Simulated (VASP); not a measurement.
# Si4Se3 (Cmmm) in VASP: further runs

The runs below take Si4Se3 through single point, with PBE.

All numbers are computed with VASP 6.6.1; they aren't measurements. Logs are shortened: lines on timing, memory, paths and dates and some standing lists are left out, and cuts for length are marked.

## 1. The cell of the first run

The structure is orthorhombic, space group Cmmm (No. 65). The conventional cell has a = 6.858 Å, b = 10.445 Å, c = 3.852 Å, α = 90.00°, β = 90.00°, γ = 90.00°. Si (site symmetry 2mm) has 5 Si at 2.60 to 3.27 Å and 4 Se at 2.64 to 2.87 Å within 3.4 Å. Within 3.5 Å of Si (site symmetry m2m) lie 5 Se at 2.60 to 2.92 Å and 6 Si at 3.27 to 3.48 Å. Se (site symmetry 2/m) has 6 Si at 2.60 to 2.64 Å and 2 Se at 3.43 Å within 3.5 Å. Within 3.9 Å of Se (site symmetry mmm) lie 6 Si at 2.87 to 2.92 Å and 10 Se at 3.67 to 3.85 Å.

The cell was generated, and may not be a known phase.

## 2. Single point, PBE

File INCAR:

```
PREC = Accurate
ENCUT = 500
EDIFF = 1E-6
ISMEAR = 0
SIGMA = 0.2
LREAL = F
LASPH = T
NELM = 120
ALGO = Normal
ISIF = 2
LWAVE = F
LCHARG = F
GGA = PE
NBANDS = 26
GGA_COMPAT = F
```

File KPOINTS:

```
regular mesh
0
Gamma
  3 3 4
```

File POSCAR:

```
Si4Se3
1.0
    3.4289186987     -5.2223286659      0.0000000000
    3.4289186987      5.2223286659      0.0000000000
    0.0000000000      0.0000000000      3.8517697867
Si Se
4 3
Direct
    0.6897366859      0.6897366859      0.5000000000
    0.3102633141      0.3102633141      0.5000000000
    0.2796471865      0.7203528135      0.0000000000
    0.7203528135      0.2796471865      0.0000000000
    0.5000000000      0.0000000000      0.5000000000
    0.0000000000      0.5000000000      0.5000000000
    0.0000000000      0.0000000000      0.0000000000
```

Potentials or basis: VASP PAW PBE potentials, release 64 (Si, Se).

Run with:

```console
$ cat potpaw_PBE.64/Si/POTCAR potpaw_PBE.64/Se/POTCAR > POTCAR
$ mpirun -np 1 vasp_std > vasp.out
```

OUTCAR:

```text
PREC = Accurate
   ENCUT = 500
   EDIFF = 1E-6
   ISMEAR = 0
   LREAL = F
   LASPH = T
   NELM = 120
   ISIF = 2
   GGA = PE

 ion  position               nearest neighbor table
   1  0.690  0.690  0.500-   2 2.60   5 2.64   6 2.64   7 2.87   7 2.87
   2  0.310  0.310  0.500-   1 2.60   5 2.64   6 2.64   7 2.87   7 2.87
   3  0.280  0.720  0.000-   5 2.60   6 2.60   5 2.60   6 2.60   7 2.92
   4  0.720  0.280  0.000-   5 2.60   6 2.60   5 2.60   6 2.60   7 2.92
   5  0.500  0.000  0.500-   3 2.60   4 2.60   3 2.60   4 2.60   1 2.64   2 2.64
   6  0.000  0.500  0.500-   3 2.60   4 2.60   3 2.60   4 2.60   1 2.64   2 2.64
   7  0.000  0.000  0.000-   1 2.87   2 2.87   1 2.87   2 2.87   3 2.92   4 2.92

  LATTYP: Found a base centered orthorhombic cell.
 ALAT       =     6.8578373974
 B/A-ratio  =     1.5230249314
 C/A-ratio  =     0.5616595383

  Lattice vectors:

 A1 = (   3.4289186987,  -5.2223286659,   0.0000000000)
 A2 = (   3.4289186987,   5.2223286659,   0.0000000000)
 A3 = (   0.0000000000,   0.0000000000,   3.8517697867)

Analysis of symmetry for initial positions (statically):
=====================================================================
 Subroutine PRICEL returns:
 Original cell was already a primitive cell.

 Routine SETGRP: Setting up the symmetry group for a
 base centered orthorhombic supercell.

 Subroutine GETGRP returns: Found  8 space group operations
 (whereof  8 operations were pure point group operations)
 out of a pool of  8 trial point group operations.

The static configuration has the point symmetry D_2h.

Analysis of symmetry for dynamics (positions and initial velocities):
=====================================================================
 Subroutine PRICEL returns:
 Original cell was already a primitive cell.

 Routine SETGRP: Setting up the symmetry group for a
 base centered orthorhombic supercell.

 Subroutine GETGRP returns: Found  8 space group operations
 (whereof  8 operations were pure point group operations)
 out of a pool of  8 trial point group operations.

The dynamic configuration has the point symmetry D_2h.

 Subroutine INISYM returns: Found  8 space group operations
 (whereof  8 operations are pure point group operations),
 and found     1 'primitive' translations

----------------------------------------------------------------------------------------

                                     Primitive cell

  volume of cell :     137.9468

  direct lattice vectors                    reciprocal lattice vectors
     3.428918699 -5.222328666  0.000000000     0.145818564 -0.095742729  0.000000000
     3.428918699  5.222328666  0.000000000     0.145818564  0.095742729  0.000000000
     0.000000000  0.000000000  3.851769787     0.000000000  0.000000000  0.259620916

  length of vectors
     6.247415477  6.247415477  3.851769787     0.174441176  0.174441176  0.259620916

  position of ions in fractional coordinates (direct lattice)
     0.689736686  0.689736686  0.500000000
     0.310263314  0.310263314  0.500000000
     0.279647186  0.720352813  0.000000000
     0.720352813  0.279647186  0.000000000
     0.500000000  1.000000000  0.500000000
     1.000000000  0.500000000  0.500000000
     0.000000000  0.000000000  0.000000000

  ion indices of the primitive-cell ions
   primitive index   ion index
                 1           1
                 2           2
                 3           3
                 4           4
                 5           5
                 6           6
                 7           7

----------------------------------------------------------------------------------------

 KPOINTS: regular mesh

Automatic generation of k-mesh.
 Grid dimensions read from file:
 generate k-points for:    3    3    4

 Generating k-lattice:

  Cartesian coordinates                     Fractional coordinates (reciprocal lattice)
     0.048606188 -0.031914243  0.000000000     0.333333333  0.000000000  0.000000000
     0.048606188  0.031914243  0.000000000     0.000000000  0.333333333  0.000000000
     0.000000000  0.000000000  0.064905229     0.000000000  0.000000000  0.250000000

  Length of vectors
     0.058147059  0.058147059  0.064905229

  Shift w.r.t. Gamma in fractional coordinates (k-lattice)
     0.000000000  0.000000000  0.000000000

 Subroutine IBZKPT returns following result:
 ===========================================

 Found     12 irreducible k-points:

 Following reciprocal coordinates:
            Coordinates               Weight
  0.000000  0.000000  0.000000      1.000000
  0.333333  0.000000  0.000000      4.000000
  0.333333  0.333333  0.000000      2.000000
 -0.333333  0.333333  0.000000      2.000000
  0.000000  0.000000  0.250000      2.000000
  0.333333  0.000000  0.250000      8.000000
  0.333333  0.333333  0.250000      4.000000
 -0.333333  0.333333  0.250000      4.000000
  0.000000  0.000000  0.500000      1.000000
  0.333333  0.000000  0.500000      4.000000
  0.333333  0.333333  0.500000      2.000000
 -0.333333  0.333333  0.500000      2.000000
   k-points           NKPTS =     12   k-points in BZ     NKDIM =     12   number of bands    NBANDS=     26
   number of dos      NEDOS =    301   number of ions     NIONS =      7
   total plane-waves  NPLWV =  64512
   dimension x,y,z NGX =    48 NGY =   48 NGZ =   28
   dimension x,y,z NGXF=    96 NGYF=   96 NGZF=   56
   ions per type =               4   3
   NGX,Y,Z   is equivalent  to a cutoff of  12.77, 12.77, 12.09 a.u.
   NGXF,Y,Z  is equivalent  to a cutoff of  25.55, 25.55, 24.17 a.u.
 SYSTEM =  unknown system
   PREC   = accura    normal or accurate (medium, high low for compatibility)
   ISTART =      0    job   : 0-new  1-cont  2-samecut
   ICHARG =      2    charge: 1-file 2-atom 10-const
   ISPIN  =      1    spin polarized calculation?
   LNONCOLLINEAR =      F non collinear calculations
   LSORBIT =      F    spin-orbit coupling
   LASPH  =      T    aspherical Exc in radial PAW
   ENCUT  =  500.0 eV  36.75 Ry    6.06 a.u.  11.39 11.39  7.02*2*pi/ulx,y,z
   NELM   =    120;   NELMIN=  2; NELMDL= -5     # of ELM steps
   EDIFF  = 0.1E-05   stopping-criterion for ELM
   LREAL  =      F    real-space projection
   EDIFFG = 0.1E-04   stopping-criterion for IOM
   NSW    =      0    number of steps for IOM
   IBRION =     -1    ionic relax: 0-MD 1-quasi-New 2-CG
   NFREE  =      0    steps in history (QN), initial steepest desc. (CG)
   ISIF   =      2    stress and relaxation
   ISYM   =      2    0-nonsym 1-usesym 2-fastsym
   POTIM  = 0.5000    time-step for ionic-motion
   TEBEG  =    0.0;   TEEND  =   0.0 temperature during run
   PSTRESS=    0.0 pullay stress
   NELECT =      34.0000    total number of electrons
   NUPDOWN=      -1.0000    fix difference up-down
   EMIN   =  10.00;   EMAX   =-10.00  energy-range for DOS
   EFERMI =   0.00;   METHOD = LEGACY
   ISMEAR =     0;   SIGMA  =   0.20  broadening in eV -4-tet -1-fermi 0-gaus
   EFERMI_NEDOS =   21; number of points for ismear=-14 and -15
   IALGO  =     38    algorithm
   IMIX   =      4    mixing-type and parameters
     AMIX     =   0.40;   BMIX     =  1.00
     AMIX_MAG =   1.60;   BMIX_MAG =  1.00
  volume/ion in A,a.u.               =      19.71       132.99
  Fermi-wavevector in a.u.,A,eV,Ry     =   1.026433  1.939677 14.334615  1.053565
  Thomas-Fermi vector in A             =   2.160325
   LORBIT       =      0    0 simple, 1 ext, 2 COOP (PROOUT), +10 PAW based schemes
   GGA     = PE    functional components
   LHFCALC =     F    Hartree Fock is set to
   AEXX    =    0.0000 exact exchange contribution
   IVDW    =     0    specifies the selected vdW correction
   LEPSILON=     F    determine dielectric tensor
   LRPA    =     F    only Hartree local field effects (RPA)
 non-spin polarized calculation
 Gauss-broadening in eV      SIGMA  =   0.20
  energy-cutoff  :      500.00
  volume of cell :      137.95
 maximum number of plane-waves:      3526
 NGX is ok and might be reduce to    48

 number of electron      34.0000000 magnetization

 Free energy of the ion-electron system (eV)
  ---------------------------------------------------
  ext. energy  EPLUGINS =         0.00000000
  ---------------------------------------------------
  free energy    TOTEN  =       -29.62832601 eV

  energy without entropy =      -29.54620133  energy(sigma->0) =      -29.58726367

 E-fermi :   6.5679     XC(G=0): -10.1426

 val. band max:        6.5290977355   @ k =   0.0000   0.0000   0.0000
 cond. band min:       6.5977762972   @ k =   0.3333   0.0000   0.2500
 fundamental gap:      0.0686785617
 Fermi energy:         6.5678856016

 k-point     1 :       0.0000    0.0000    0.0000
  band No.  band energies     occupation
      1      -9.2408      2.00000
      2      -7.7159      2.00000
      3      -6.6154      2.00000
      4      -2.9803      2.00000
      5      -1.9085      2.00000
      6      -1.6289      2.00000
[... 18 lines left out ...]
     25       9.2776      0.00000
     26      10.7567      0.00000

 k-point     2 :       0.3333    0.0000    0.0000
  band No.  band energies     occupation
      1      -8.9307      2.00000
      2      -8.1748      2.00000
      3      -6.7361      2.00000
      4      -2.9068      2.00000
      5      -2.0383      2.00000
      6      -0.6081      2.00000
[... 18 lines left out ...]
     25      10.1527      0.00000
     26      10.5284      0.00000

 k-point     3 :       0.3333    0.3333    0.0000
  band No.  band energies     occupation
      1      -8.7024      2.00000
      2      -8.3454      2.00000
      3      -6.9318      2.00000
      4      -3.3628      2.00000
      5      -1.2164      2.00000
      6      -0.2397      2.00000
[... 224 lines left out ...]
 k-point    11 :       0.3333    0.3333    0.5000
  band No.  band energies     occupation
      1      -7.9468      2.00000
      2      -7.6157      2.00000
      3      -6.5452      2.00000
      4      -3.0060      2.00000
      5      -2.6433      2.00000
      6      -1.9767      2.00000
[... 18 lines left out ...]
     25      11.0895      0.00000
     26      11.8738      0.00000

 k-point    12 :      -0.3333    0.3333    0.5000
  band No.  band energies     occupation
      1      -8.1781      2.00000
      2      -7.2976      2.00000
      3      -6.5554      2.00000
      4      -3.2521      2.00000
      5      -2.7229      2.00000
      6      -0.5650      2.00000
[... 18 lines left out ...]
     25      10.1284      0.00000
     26      10.5655      0.00000

------------------------ aborting loop because EDIFF is reached ----------------------------------------

  FORCE on cell =-STRESS in cart. coord.  units (eV):
  Direction    XX          YY          ZZ          XY          YZ          ZX
  --------------------------------------------------------------------------------------
  -------------------------------------------------------------------------------------
  Total        0.0822203      0.0771785      0.1326096      0.0000000      0.0000000      0.0000000
  in kB        0.9549444      0.8963864      1.5401886      0.0000000      0.0000000      0.0000000
  external PRESSURE =       1.1305065 kB  Pullay stress =       0.0000000 kB

 VOLUME and BASIS-vectors are now :
 -----------------------------------------------------------------------------
  energy-cutoff  :      500.00
  volume of cell :      137.95
      direct lattice vectors                 reciprocal lattice vectors
     3.428918699 -5.222328666  0.000000000     0.145818564 -0.095742729  0.000000000
     3.428918699  5.222328666  0.000000000     0.145818564  0.095742729  0.000000000
     0.000000000  0.000000000  3.851769787     0.000000000  0.000000000  0.259620916

 POSITION                                       TOTAL-FORCE (eV/Angst)
 -----------------------------------------------------------------------------------
      4.73010      0.00000      1.92588        -0.020736     -0.000000     -0.000000
      2.12774      0.00000      1.92588         0.020736     -0.000000      0.000000
      3.42892      2.30151      0.00000        -0.000000      0.002727     -0.000000
      3.42892     -2.30151      0.00000        -0.000000     -0.002727      0.000000
      1.71446     -2.61116      1.92588         0.000000      0.000000      0.000000
      1.71446      2.61116      1.92588        -0.000000     -0.000000      0.000000
      0.00000      0.00000      0.00000        -0.000000     -0.000000      0.000000
 -----------------------------------------------------------------------------------
    total drift:                               -0.000000     -0.000000     -0.000000

  FREE ENERGIE OF THE ION-ELECTRON SYSTEM (eV)
  ---------------------------------------------------
  free  energy   TOTEN  =       -29.6283260087 eV

  energy  without entropy=      -29.5462013349  energy(sigma->0) =      -29.58726367
```

It took 60 s on 1 thread of Intel Xeon 8259CL, shared host; peak memory 0.24 GiB.

What came out:

```yaml
Free_energy: -29.6283 eV
Pressure: 0.1 GPa
Largest_force: 0.021 eV/Å
Band_gap_on_the_k_mesh: zero (bands 17 and 18 overlap by 1.01 eV)
```

Forces on the atoms (eV/Å):
```
Si  -0.021  0.000  0.000
Si   0.021  0.000  0.000
Si   0.000  0.003  0.000
Si   0.000 -0.003  0.000
Se   0.000  0.000  0.000
Se   0.000  0.000  0.000
Se   0.000  0.000  0.000
```

Levels at points of the mesh, in eV from the Fermi level:
```
           k point  band 13  band 14  band 15  band 16  band 17  band 18  band 19  band 20  band 21  band 22
(0.00, 0.00, 0.00)    -1.65    -1.60    -0.91    -0.15    -0.07    -0.04     0.70     0.99     1.13     1.53
(0.00, 0.00, 0.50)    -3.78    -3.00    -2.12     0.08     0.58     0.60     1.19     1.77     2.23     3.21
```

Caveat: the k points lie up to 0.41 Å⁻¹ apart, too coarse for converged energies and pressures of a metal.

## 3. Single point, PBE

This run uses another cell than the first one, of 31.60 Å³/atom.

File INCAR:

```
SYSTEM = Si4Se3
PREC = Accurate
ENCUT = 500
EDIFF = 1E-6
ISMEAR = 0
SIGMA = 0.2
LREAL = .FALSE.
LASPH = .TRUE.
NELM = 120
ALGO = Normal
ISIF = 2
LWAVE = .FALSE.
LCHARG = .FALSE.
GGA = PE
NBANDS = 26
GGA_COMPAT = .FALSE.
```

File KPOINTS:

```
Automatic mesh
0
G
  4 4 2
  0 0 0
```

File POSCAR:

```
Si4Se3
1.0
    2.4442248041     -4.9996954945      0.0000000000
    2.4442248041      4.9996954945      0.0000000000
    0.0000000000      0.0000000000      9.0511193126
Si Se
4 3
Direct
    0.6243451627      0.8810425729      0.5000000000
    0.3756548373      0.1189574271      0.5000000000
    0.8810425729      0.6243451627      0.5000000000
    0.1189574271      0.3756548373      0.5000000000
    0.5000000000      0.5000000000      0.7336826526
    0.5000000000      0.5000000000      0.2663173474
    0.5000000000      0.5000000000      0.0000000000
```

Potentials or basis: VASP PAW PBE potentials, release 64 (Si, Se).

Run with:

```console
$ cat potpaw_PBE.64/Si/POTCAR potpaw_PBE.64/Se/POTCAR > POTCAR
$ mpirun -np 1 vasp_std > vasp.out
```

It took 1.9 min on 1 thread of Intel Xeon (Emerald Rapids), shared host; peak memory 0.36 GiB.

It converged, with:

```
Free energy            : -28.6471 eV
Pressure               : 0.3 GPa
Largest force          : 0.016 eV/Å
Band gap on the k mesh : zero (bands 17 and 18 overlap by 1.18 eV)
```

Forces on the atoms (eV/Å):
```
Si  -0.005 -0.015  0.000
Si   0.005  0.015  0.000
Si  -0.005  0.015  0.000
Si   0.005 -0.015  0.000
Se   0.000  0.000  0.010
Se   0.000  0.000 -0.010
Se   0.000  0.000  0.000
```

Stress tensor (GPa, compression positive):
```
-0.17  0.00  0.00
 0.00  0.77  0.00
 0.00  0.00  0.35
```

Levels at points of the mesh, in eV from the Fermi level:
| k point | band 14 | band 15 | band 16 | band 17 | band 18 | band 19 |
| --- | --- | --- | --- | --- | --- | --- |
| (0.00, 0.00, 0.00) | -2.38 | -2.09 | -1.56 | 0.23 | 0.57 | 1.11 |
| (0.50, 0.00, 0.00) | -1.84 | -0.59 | -0.56 | 0.45 | 0.70 | 0.75 |
| (0.50, 0.50, 0.00) | -1.50 | -0.54 | -0.46 | -0.27 | 0.14 | 0.40 |
| (0.00, 0.00, 0.50) | -2.42 | -1.19 | -1.13 | -0.84 | -0.74 | -0.46 |
| (0.50, 0.00, 0.50) | -1.73 | -1.50 | -1.18 | -0.57 | -0.33 | 1.20 |
| (0.50, 0.50, 0.50) | -1.78 | -1.15 | -0.96 | -0.27 | -0.27 | 0.61 |

The gap in the log of VASP goes by the Fermi energy; the results here count the filled bands.